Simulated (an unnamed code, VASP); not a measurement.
Two plane-wave programs on Na4F

```
CELL_PARAMETERS angstrom
-2.83851 2.83851 2.83851
2.83851 -2.83851 2.83851
2.83851 2.83851 -2.83851
ATOMIC_POSITIONS crystal
Na 0.50000 0.50000 0.50000
Na 0.00000 0.00000 0.50000
Na 0.00000 0.50000 0.00000
Na 0.50000 0.00000 0.00000
F 0.00000 0.00000 0.00000
```

Alike in both runs: task relaxation of cell and atoms; functional PBE; k mesh 4 × 4 × 4; occupations gaussian, width 0.1 eV; no spin polarisation.

|  | VASP | unnamed code |
| --- | --- | --- |
| version | VASP 6.6.1 | unnamed code |
| potentials or method | VASP PAW PBE potentials, release 64 (Na_sv, F) | scalar-relativistic, plane waves, PAW |
| plane-wave cutoff (eV) | 1130 | 420 |
| valence electrons in the cell | 43 | 43 |

|  | VASP | unnamed code | unnamed code less VASP |
| --- | --- | --- | --- |
| gap on the k mesh at the Fermi level, each at its own relaxed structure (eV) | none | none | - |
| relaxed volume (Å³/atom) | 24.32 | 25.83 | +1.511 |
| relaxed length of the cell vector where the two differ most in proportion (Å) | 5.405 | 5.515 | +0.1097 |

A gap of «none» marks a metal or a gap that the smearing closes. One of these differences is far larger than is usual between the two programs; its cause wasn't traced.

The k mesh is coarse, so the values compare programs but aren't converged. Noted on VASP's run: the volume moved by over 15 %.

Time and hardware:

|  | VASP | unnamed code |
| --- | --- | --- |
| wall time | not given | 12 s |
| run on | 1 core | 1 thread |
| processor | Intel Xeon Platinum 8259CL (Skylake/Cascade Lake) | Arm Neoverse V1 |
| launch command | `mpirun -np 1 vasp_std > vasp.out` | `dft run input.yaml --threads 1 --pin off --max-ram 2048MiB --backend cpu --events-out ev --progress --plain --runs-dir out` |

Each time is that of a single run on a host shared with other jobs, which can slow it. The unnamed code's time covers its whole relaxation, of 7 steps. The unnamed code was a development build.
